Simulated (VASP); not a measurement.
Here is a VASP 6.6.1 calculation.

Contents of POSCAR:

```
AlGaN2
1.0
    3.1346196861      0.0000000000      0.0000000000
    0.0000000000      6.2702748783      0.0000000000
    0.0000000000      0.0000000000      4.4328902441
Al N Ga
2 4 2
Direct
    0.0000000000      0.6221819137     -0.0005149541
    0.5000000000      0.3778180863      0.4994850459
    0.5000000000      0.6183183241      0.7581730525
    0.0000000000      0.3816816759      0.2581730525
    0.5000000000      0.1310043333      0.7417987144
    0.0000000000      0.8689956667      0.2417987144
    0.0000000000      0.1277942226      0.0005431872
    0.5000000000      0.8722057774      0.5005431872
```

INCAR.step1

```
PREC     = Accurate       # precision mode
ENCUT    = 660            # plane-wave cutoff, eV
ISMEAR   = -1             # smearing method
SIGMA    = 0.02           # smearing width, eV
LREAL    = False          # projectors in reciprocal space
LASPH    = True           # aspherical terms in the spheres
NELM     = 120            # most SCF steps
NBANDS   = 36             # bands
GGA      = PE             # functional
ALGO     = Normal         # electronic algorithm
EDIFF    = 1E-5           # SCF threshold, eV
LWAVE    = True           # write WAVECAR
LCHARG   = False          # write CHGCAR
GGA_COMPAT= False
```

The input INCAR.step2:

```
PREC     = Accurate       # precision mode
ENCUT    = 660            # plane-wave cutoff, eV
EDIFF    = 1E-6           # SCF threshold, eV
ISMEAR   = -1             # smearing method
SIGMA    = 0.02           # smearing width, eV
LREAL    = False          # projectors in reciprocal space
LASPH    = True           # aspherical terms in the spheres
NELM     = 120            # most SCF steps
ALGO     = Normal         # electronic algorithm
ISIF     = 2              # what is computed and relaxed
LWAVE    = False          # write WAVECAR
LCHARG   = True           # write CHGCAR
METAGGA  = R2SCAN         # meta-GGA
LMIXTAU  = True         
LELF     = True           # ELF
LVHAR    = True         
NBANDS   = 36             # bands
ISTART   = 1            
GGA_COMPAT= False
```

Contents of KPOINTS:

```
regular mesh
0
Gamma
  8 4 6
```

Potentials or basis: VASP PAW PBE potentials, release 64 (Al, N, Ga_d).

Run with:

```bash
$ cat potpaw_PBE.64/Al/POTCAR potpaw_PBE.64/N/POTCAR potpaw_PBE.64/Ga_d/POTCAR > POTCAR
$ cp INCAR.step1 INCAR
$ mpirun -np 1 vasp_std > vasp.out
$ cp INCAR.step2 INCAR
$ mpirun -np 1 vasp_std > vasp.out
```

(1) Estimate the pressure.

(2) Estimate the largest force.

(3) What does it give for the band gap on the k mesh?

Results:

(1) 0.4 GPa.

(2) 0.084 eV/Å.

(3) 3.24 eV (least direct gap 3.29 eV).

Caveat: the PAW data sets were made with another functional, which shifts forces and pressure a little.

The r2SCAN single point behind this (8 atoms in its input) took 18 min of wall time on one MPI rank of virtual AMD Turin. The host was shared with other jobs, which can slow a run.
